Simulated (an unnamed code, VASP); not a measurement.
**One calculation of PbSe, two programs**

```xyz
2
Lattice="3.0932 3.0932 0.0000 -3.0932 3.0932 0.0000 0.0000 3.0932 3.0932" Properties=species:S:1:pos:R:3 pbc="T T T"
Pb    0.0000    0.0000    0.0000
Se    0.0000    3.0932    0.0000
```

Alike in both runs: task single point; functional PBEsol; k mesh 10 × 10 × 10; occupations fermi-dirac, width 0.01 eV; non-collinear spin, spin-orbit coupling.

|  | VASP | unnamed code |
| --- | --- | --- |
| version | VASP 6.6.1 | unnamed code |
| potentials or method | VASP PAW PBE potentials, release 64 (Pb_d, Se), cutoff 500 eV | all-electron LAPW |

The unnamed code gave:

| Property | Result |
| --- | --- |
| pressure (GPa) | -2.3 |

Q: What did VASP give for the same quantities?

A: Pressure (GPa): -2.2.

VASP's potentials were made for PBE, not for PBEsol. The unnamed code ran all-electron here, and VASP with PAW potentials.

How long it took:

- unnamed code: 77 s of wall time on 1 thread of an Intel Xeon 6975P-C (Granite Rapids), started by `dft run input.yaml --threads 1 --pin off --max-ram 3072MiB --backend cpu --events-out ev --progress --plain --runs-dir out`.

Each time is that of a single run on a shared host, so it is rough. A time includes anything else that the run computed. The unnamed code was a development build.
